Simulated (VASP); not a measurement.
# Cr (Pm-3m) in VASP: single point with PBEsol

Aim: the single point of Cr with PBEsol.

Program: VASP 6.6.1. These are calculated values, not measurements. Logs are shortened: lines on timing, memory, paths and dates and some standing lists are left out, and cuts for length are marked.

## Step 1: The cell of the first run

It takes space group Pm-3m (No. 221, cubic). The conventional cell has a = 2.318 Å, b = 2.318 Å, c = 2.318 Å, α = 90.00°, β = 90.00°, γ = 90.00°. Cr (site symmetry m-3m) has 6 Cr at 2.32 Å within 3.1 Å.

## Step 2: Single point, PBEsol

Contents of INCAR:

```
ALGO = Normal ; EDIFF = 1E-6
ENCUT = 520 ; GGA = PS
ISIF = 2 ; ISMEAR = 0
LASPH = T ; LCHARG = F
LREAL = F ; LWAVE = F
NBANDS = 12 ; NELM = 80
PREC = Accurate ; SIGMA = 0.15
```

Contents of KPOINTS:

```
k-points
0
Gamma
  24 24 24
```

Contents of POSCAR:

```
Cr
1.0
   -0.7727515773      1.5455031545      1.5455031545
    1.5455031545     -0.7727515773      1.5455031545
    1.5455031545      1.5455031545     -0.7727515773
Cr
1
Direct
    0.0000000000      0.0000000000      0.0000000000
```

Potentials or basis: VASP PAW PBE potentials, release 64 (Cr_pv).

The run is started by

```bash
$ cat potpaw_PBE.64/Cr_pv/POTCAR > POTCAR
$ mpirun -np 1 vasp_std > vasp.out
```

OUTCAR:

```text
EDIFF = 1E-6
   ENCUT = 520
   GGA = PS
   ISIF = 2
   ISMEAR = 0
   LASPH = T
   LREAL = F
   NELM = 80
   PREC = Accurate

 ion  position               nearest neighbor table
   1  0.000  0.000  0.000-

  LATTYP: Found a simple cubic cell.
 ALAT       =     2.3182547318

  Lattice vectors:

 A1 = (  -0.7727515773,   1.5455031545,   1.5455031545)
 A2 = (   1.5455031545,  -0.7727515773,   1.5455031545)
 A3 = (   1.5455031545,   1.5455031545,  -0.7727515773)

Analysis of symmetry for initial positions (statically):
=====================================================================
 Subroutine PRICEL returns:
 Original cell was already a primitive cell.

 Routine SETGRP: Setting up the symmetry group for a
 simple cubic supercell.

 Subroutine GETGRP returns: Found 48 space group operations
[... 9 lines left out ...]

 Routine SETGRP: Setting up the symmetry group for a
 simple cubic supercell.

 Subroutine GETGRP returns: Found 48 space group operations
[... 11 lines left out ...]
                                     Primitive cell

  volume of cell :      12.4590

  direct lattice vectors                    reciprocal lattice vectors
    -0.772751577  1.545503154  1.545503154    -0.143786327  0.287572654  0.287572654
     1.545503154 -0.772751577  1.545503154     0.287572654 -0.143786327  0.287572654
     1.545503154  1.545503154 -0.772751577     0.287572654  0.287572654 -0.143786327

  length of vectors
     2.318254732  2.318254732  2.318254732     0.431358982  0.431358982  0.431358982

  position of ions in fractional coordinates (direct lattice)
     0.000000000  0.000000000  0.000000000

  ion indices of the primitive-cell ions
   primitive index   ion index
                 1           1

----------------------------------------------------------------------------------------

 KPOINTS: k-points

Automatic generation of k-mesh.
 Grid dimensions read from file:
 generate k-points for:   24   24   24

 Generating k-lattice:

  Cartesian coordinates                     Fractional coordinates (reciprocal lattice)
    -0.005991097  0.011982194  0.011982194     0.041666667  0.000000000  0.000000000
     0.011982194 -0.005991097  0.011982194     0.000000000  0.041666667  0.000000000
     0.011982194  0.011982194 -0.005991097     0.000000000  0.000000000  0.041666667

  Length of vectors
     0.017973291  0.017973291  0.017973291

  Shift w.r.t. Gamma in fractional coordinates (k-lattice)
     0.000000000  0.000000000  0.000000000

 Subroutine IBZKPT returns following result:
 ===========================================

 Found    455 irreducible k-points:

 Following reciprocal coordinates:
            Coordinates               Weight
  0.000000  0.000000  0.000000      1.000000
  0.041667  0.000000  0.000000      6.000000
  0.083333  0.000000  0.000000      6.000000
  0.125000  0.000000  0.000000      6.000000
  0.166667 -0.000000 -0.000000      6.000000
  0.208333  0.000000  0.000000      6.000000
[... 16 lines left out ...]
  0.416667  0.041667  0.000000     24.000000
  0.458333  0.041667  0.000000     24.000000
 [... further k-points ...]
   k-points           NKPTS =    455   k-points in BZ     NKDIM =    455   number of bands    NBANDS=     12
   number of dos      NEDOS =    301   number of ions     NIONS =      1
   total plane-waves  NPLWV =   5832
   dimension x,y,z NGX =    18 NGY =   18 NGZ =   18
   dimension x,y,z NGXF=    36 NGYF=   36 NGZF=   36
   ions per type =               1
   NGX,Y,Z   is equivalent  to a cutoff of  12.91, 12.91, 12.91 a.u.
   NGXF,Y,Z  is equivalent  to a cutoff of  25.82, 25.82, 25.82 a.u.
 SYSTEM =  unknown system
   PREC   = accura    normal or accurate (medium, high low for compatibility)
   ISTART =      0    job   : 0-new  1-cont  2-samecut
   ICHARG =      2    charge: 1-file 2-atom 10-const
   ISPIN  =      1    spin polarized calculation?
   LNONCOLLINEAR =      F non collinear calculations
   LSORBIT =      F    spin-orbit coupling
   LASPH  =      T    aspherical Exc in radial PAW
   ENCUT  =  520.0 eV  38.22 Ry    6.18 a.u.   4.31  4.31  4.31*2*pi/ulx,y,z
   NELM   =     80;   NELMIN=  2; NELMDL= -5     # of ELM steps
   EDIFF  = 0.1E-05   stopping-criterion for ELM
   LREAL  =      F    real-space projection
   EDIFFG = 0.1E-04   stopping-criterion for IOM
   NSW    =      0    number of steps for IOM
   IBRION =     -1    ionic relax: 0-MD 1-quasi-New 2-CG
   NFREE  =      0    steps in history (QN), initial steepest desc. (CG)
   ISIF   =      2    stress and relaxation
   ISYM   =      2    0-nonsym 1-usesym 2-fastsym
   POTIM  = 0.5000    time-step for ionic-motion
   TEBEG  =    0.0;   TEEND  =   0.0 temperature during run
   PSTRESS=    0.0 pullay stress
   NELECT =      12.0000    total number of electrons
   NUPDOWN=      -1.0000    fix difference up-down
   EMIN   =  10.00;   EMAX   =-10.00  energy-range for DOS
   EFERMI =   0.00;   METHOD = LEGACY
   ISMEAR =     0;   SIGMA  =   0.15  broadening in eV -4-tet -1-fermi 0-gaus
   EFERMI_NEDOS =   21; number of points for ismear=-14 and -15
   IALGO  =     38    algorithm
   IMIX   =      4    mixing-type and parameters
     AMIX     =   0.40;   BMIX     =  1.00
     AMIX_MAG =   1.60;   BMIX_MAG =  1.00
  volume/ion in A,a.u.               =      12.46        84.08
  Fermi-wavevector in a.u.,A,eV,Ry     =   1.616742  3.055200 35.563658  2.613855
  Thomas-Fermi vector in A             =   2.711279
   LORBIT       =      0    0 simple, 1 ext, 2 COOP (PROOUT), +10 PAW based schemes
   GGA     = PS    functional components
   LHFCALC =     F    Hartree Fock is set to
   AEXX    =    0.0000 exact exchange contribution
   IVDW    =     0    specifies the selected vdW correction
   LEPSILON=     F    determine dielectric tensor
   LRPA    =     F    only Hartree local field effects (RPA)
 non-spin polarized calculation
 Gauss-broadening in eV      SIGMA  =   0.15
  energy-cutoff  :      520.00
  volume of cell :       12.46
 maximum number of plane-waves:       356
 NGX is ok and might be reduce to    18
   NGX =  9   NGY =  9   NGZ =  9

 number of electron      11.9999992 magnetization

 Free energy of the ion-electron system (eV)
  ---------------------------------------------------
  ext. energy  EPLUGINS =         0.00000000
  ---------------------------------------------------
  free energy    TOTEN  =        -9.18936391 eV

  energy without entropy =       -9.17332685  energy(sigma->0) =       -9.18134538

 E-fermi :   9.8623     XC(G=0): -13.2697

 val. band max:        9.8557161287   @ k =   0.4583   0.4167   0.1250
 cond. band min:       9.8639634090   @ k =   0.4583   0.3333   0.1667
 fundamental gap:      0.0082472803
 Fermi energy:         9.8622880329

 k-point     1 :       0.0000    0.0000    0.0000
  band No.  band energies     occupation
      1     -32.4834      2.00000
      2     -32.4834      2.00000
      3     -32.4834      2.00000
      4       2.3895      2.00000
      5       6.5832      2.00000
      6       6.5832      2.00000
      7      12.4031      0.00000
      8      12.4031      0.00000
      9      12.4031      0.00000
     10      17.3862      0.00000
     11      29.7465      0.00000
     12      29.7465      0.00000

 k-point     2 :       0.0417    0.0000    0.0000
  band No.  band energies     occupation
      1     -32.5035      2.00000
      2     -32.4817      2.00000
      3     -32.4817      2.00000
      4       2.4467      2.00000
      5       6.5958      2.00000
      6       6.6255      2.00000
      7      12.3623      0.00000
      8      12.3623      0.00000
      9      12.4062      0.00000
     10      17.3861      0.00000
     11      29.1769      0.00000
     12      29.8337      0.00000

 k-point     3 :       0.0833    0.0000    0.0000
  band No.  band energies     occupation
      1     -32.5624      2.00000
      2     -32.4767      2.00000
      3     -32.4767      2.00000
      4       2.6160      2.00000
      5       6.6328      2.00000
      6       6.7509      2.00000
      7      12.2443      0.00000
      8      12.2443      0.00000
      9      12.4153      0.00000
     10      17.3861      0.00000
     11      27.8994      0.00000
     12      30.0911      0.00000

 k-point     4 :       0.1250    0.0000    0.0000
  band No.  band energies     occupation
      1     -32.6553      2.00000
      2     -32.4687      2.00000
      3     -32.4687      2.00000
      4       2.8897      2.00000
      5       6.6922      2.00000
      6       6.9541      2.00000
      7      12.0612      0.00000
      8      12.0612      0.00000
      9      12.4298      0.00000
     10      17.3861      0.00000
     11      26.3960      0.00000
     12      30.5071      0.00000

 k-point     5 :       0.1667   -0.0000   -0.0000
  band No.  band energies     occupation
      1     -32.7754      2.00000
      2     -32.4583      2.00000
      3     -32.4583      2.00000
      4       3.2558      2.00000
      5       6.7706      2.00000
      6       7.2258      2.00000
      7      11.8303      0.00000
      8      11.8303      0.00000
      9      12.4488      0.00000
     10      17.3861      0.00000
     11      24.8621      0.00000
     12      31.0654      0.00000
[... 228 lines left out ...]
      1     -33.3357      2.00000
      2     -32.4268      2.00000
      3     -32.4060      2.00000
      4       5.3337      2.00000
      5       7.2026      2.00000
      6       8.5865      2.00000
      7      10.8226      0.00000
      8      10.8263      0.00000
      9      12.5059      0.00000
     10      17.3854      0.00000
     11      19.6446      0.00000
     12      31.6227      0.00000

 k-point    22 :       0.3750    0.0417    0.0000
  band No.  band energies     occupation
      1     -33.4490      2.00000
      2     -32.4162      2.00000
      3     -32.3955      2.00000
      4       5.8599      2.00000
      5       7.2894      2.00000
      6       8.8078      2.00000
      7      10.6304      0.00000
      8      10.6904      0.00000
      9      12.5257      0.00000
     10      17.3847      0.00000
     11      18.7123      0.00000
     12      31.4070      0.00000

 k-point    23 :       0.4167    0.0417    0.0000
  band No.  band energies     occupation
      1     -33.5352      2.00000
      2     -32.4080      2.00000
      3     -32.3874      2.00000
      4       6.3189      2.00000
      5       7.3575      2.00000
      6       8.9167      2.00000
      7      10.4862      0.00000
      8      10.6254      0.00000
      9      12.5409      0.00000
     10      17.3828      0.00000
     11      18.0072      0.00000
     12      31.1915      0.00000

 k-point    24 :       0.4583    0.0417    0.0000
  band No.  band energies     occupation
      1     -33.5891      2.00000
      2     -32.4028      2.00000
      3     -32.3824      2.00000
      4       6.6463      2.00000
      5       7.4012      2.00000
      6       8.9371      2.00000
      7      10.3970      0.00000
      8      10.6099      0.00000
      9      12.5506      0.00000
     10      17.3743      0.00000
     11      17.5723      0.00000
     12      31.0442      0.00000

 [... further k-points ...]

------------------------ aborting loop because EDIFF is reached ----------------------------------------

  FORCE on cell =-STRESS in cart. coord.  units (eV):
  Direction    XX          YY          ZZ          XY          YZ          ZX
  --------------------------------------------------------------------------------------
  -------------------------------------------------------------------------------------
  Total       -0.2241433     -0.2241433     -0.2241433      0.0000000      0.0000000      0.0000000
  in kB      -28.8239101    -28.8239101    -28.8239101      0.0000000      0.0000000      0.0000000
  external PRESSURE =     -28.8239101 kB  Pullay stress =       0.0000000 kB

 VOLUME and BASIS-vectors are now :
 -----------------------------------------------------------------------------
  energy-cutoff  :      520.00
  volume of cell :       12.46
      direct lattice vectors                 reciprocal lattice vectors
    -0.772751577  1.545503154  1.545503154    -0.143786327  0.287572654  0.287572654
     1.545503154 -0.772751577  1.545503154     0.287572654 -0.143786327  0.287572654
     1.545503154  1.545503154 -0.772751577     0.287572654  0.287572654 -0.143786327

 POSITION                                       TOTAL-FORCE (eV/Angst)
 -----------------------------------------------------------------------------------
      0.00000      0.00000      0.00000         0.000000     -0.000000     -0.000000
 -----------------------------------------------------------------------------------
    total drift:                                0.000000     -0.000000      0.000000

  FREE ENERGIE OF THE ION-ELECTRON SYSTEM (eV)
  ---------------------------------------------------
  free  energy   TOTEN  =        -9.1893639115 eV

  energy  without entropy=       -9.1733268464  energy(sigma->0) =       -9.18134538
```

Wall time 26 s (1 thread of AMD EPYC 9R45 (Zen 5), shared host); peak memory 0.14 GiB.

What came out:

```yaml
Free_energy: -9.1894 eV
Pressure: -2.9 GPa
Band_gap_on_the_k_mesh: zero (band 6 reaches 10.93 eV, above the bottom of band 7 at 9.17 eV)
```

Levels at points of the mesh, in eV from the Fermi level:
```csv
k point,band 4,band 5,band 6,band 7,band 8,band 9
"(0.00, 0.00, 0.00)",-7.47,-3.28,-3.28,2.54,2.54,2.54
"(0.50, 0.00, 0.00)",-3.15,-2.48,-0.69,0.50,0.50,2.73
"(0.50, 0.50, 0.00)",-4.74,-1.71,0.94,0.94,3.92,6.32
"(0.50, 0.50, 0.50)",-3.07,-3.07,-3.07,4.03,4.03,7.52
```

Caveat: the PAW data sets were made with another functional, which shifts forces and pressure a little; the run has no spin polarisation. Spin polarisation is off, so any magnetic state and its effect on volume and gap are missing.
